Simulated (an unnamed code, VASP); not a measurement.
# P in VASP and in the unnamed code

INCAR

```
SYSTEM = P
ALGO = Normal
EDIFF = 1E-7
ENCUT = 520
GGA = PS
ISIF = 2
ISMEAR = 0
LASPH = .TRUE.
LCHARG = .FALSE.
LREAL = .FALSE.
LWAVE = .FALSE.
NBANDS = 18
NELM = 60
PREC = Accurate
SIGMA = 0.15
```

Contents of KPOINTS:

```
k-points
0
G
  16 16 12
  0 0 0
```

Contents of POSCAR:

```
P
1.0
    1.6587070759     -5.1453559977      0.0000000000
    1.6587070759      5.1453559977      0.0000000000
    0.0000000000      0.0000000000      4.1971725448
P
4
Direct
    0.1001409824      0.8998590176      0.9605671550
    0.6001409824      0.3998590176      0.5394328450
    0.8998590176      0.1001409824      0.0394328450
    0.3998590176      0.6001409824      0.4605671550
```

Input for the unnamed code:

```yaml
crystal:
  lattice:
    - [1.6587070759, -5.1453559977, 0.0]
    - [1.6587070759, 5.1453559977, 0.0]
    - [0.0, 0.0, 4.1971725448]
  atoms:
    - { symbol: P, position: [0.1001409824, 0.8998590176, 0.960567155] }
    - { symbol: P, position: [0.6001409824, 0.3998590176, 0.539432845] }
    - { symbol: P, position: [0.8998590176, 0.1001409824, 0.039432845] }
    - { symbol: P, position: [0.3998590176, 0.6001409824, 0.460567155] }
basis:
  ecutwfc: 420
kpoints:
  mp_grid: { grid: [16, 16, 12] }
hamiltonian:
  xc: pbesol
scf:
  occupations: { method: gaussian, width: 0.15 }
output:
  forces: true
  stress: true
  eigenvalues: true
```

Change from the starting cell: mode 11 (443.5 1/cm) frozen in, largest displacement +0.150 Å.

Alike in both runs: task single point; functional PBEsol; k mesh 16 × 16 × 12; occupations gaussian, width 0.15 eV; no spin polarisation.

|  | VASP | unnamed code |
| --- | --- | --- |
| version | VASP 6.6.1 | unnamed code |
| potentials or method | VASP PAW PBE potentials, release 64 (P) | scalar-relativistic, plane waves, PAW |
| plane-wave cutoff (eV) | 520 | 420 |
| valence electrons in the cell | 20 | 20 |

The unnamed code gave:

* gap on the k mesh at the Fermi level (eV): none
* pressure (GPa): -0.5
* traceless stress, the component that is largest in VASP (GPa): 13.79
* rms of the force components (eV/Å): 1.359

Question: What did VASP give for the same quantities?

Answer: gap on the k mesh at the Fermi level (eV): none; pressure (GPa): -0.6; traceless stress, the component that is largest in VASP (GPa): 13.58; rms of the force components (eV/Å): 1.353.

VASP's potentials were made for PBE, not for PBEsol. Atom by atom the forces differ by 0.025 eV/Å (rms over components). A gap of «none» marks a metal or a gap that the smearing closes. The functional is the same, so the differences come from potentials, cutoffs and numerics.

Cost of the runs:

- unnamed code: 6.6 s of wall time on 2 threads of an AMD EPYC 9R45 (Zen 5), started by `dft run input.yaml --threads 2 --pin off --max-ram 5120MiB --backend cpu --events-out ev --progress --plain --runs-dir out`.

Each run was timed once on a host shared with other jobs, which can slow it. A time includes anything else that the run computed. The unnamed code was a development build.
